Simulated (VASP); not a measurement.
A run of VASP 6.6.1:

The input POSCAR:

```
Te2Mo
1.0
    3.5635026991      0.0000000000      0.0000000000
   -1.7817513495      3.0860838639      0.0000000000
    0.0000000000      0.0000000000     14.7259161877
Te Mo
4 2
Direct
    0.6666666667      0.3333333333      0.3715211183
    0.3333333333      0.6666666667      0.8715211183
    0.6666666667      0.3333333333      0.1284788817
    0.3333333333      0.6666666667      0.6284788817
    0.6666666667      0.3333333333      0.7500000000
    0.3333333333      0.6666666667      0.2500000000
```

INCAR.step1

```
PREC = Accurate
ENCUT = 520
ISMEAR = -1
SIGMA = 0.05
LREAL = F
LASPH = T
NELM = 60
NBANDS = 35
GGA = PE
ALGO = Normal
EDIFF = 1E-4
LWAVE = T
LCHARG = F
```

INCAR.step2

```
PREC = Accurate
ENCUT = 520
EDIFF = 1E-6
ISMEAR = -1
SIGMA = 0.05
LREAL = F
LASPH = T
NELM = 60
ALGO = Normal
ISIF = 2
LWAVE = F
LCHARG = F
METAGGA = R2SCAN
LMIXTAU = T
NBANDS = 35
ISTART = 1
```

Contents of KPOINTS:

```
Automatic mesh
0
Gamma
  9 9 2
```

Potentials or basis: VASP PAW PBE potentials, release 64 (Te, Mo_sv).

Command:

```sh
$ cat potpaw_PBE.64/Te/POTCAR potpaw_PBE.64/Mo_sv/POTCAR > POTCAR
$ cp INCAR.step1 INCAR
$ mpirun -np 1 vasp_std > vasp.out
$ cp INCAR.step2 INCAR
$ mpirun -np 1 vasp_std > vasp.out
```

Hardware: 1 thread of Intel(R) Xeon(R) 6975P-C (Granite Rapids) (shared host).

Q: How long does it take, and how much memory?

A: Run time: 4 min on 1 thread of Intel(R) Xeon(R) 6975P-C (Granite Rapids), with other jobs on the host, peak memory 0.37 GiB. Counts: k points 24.
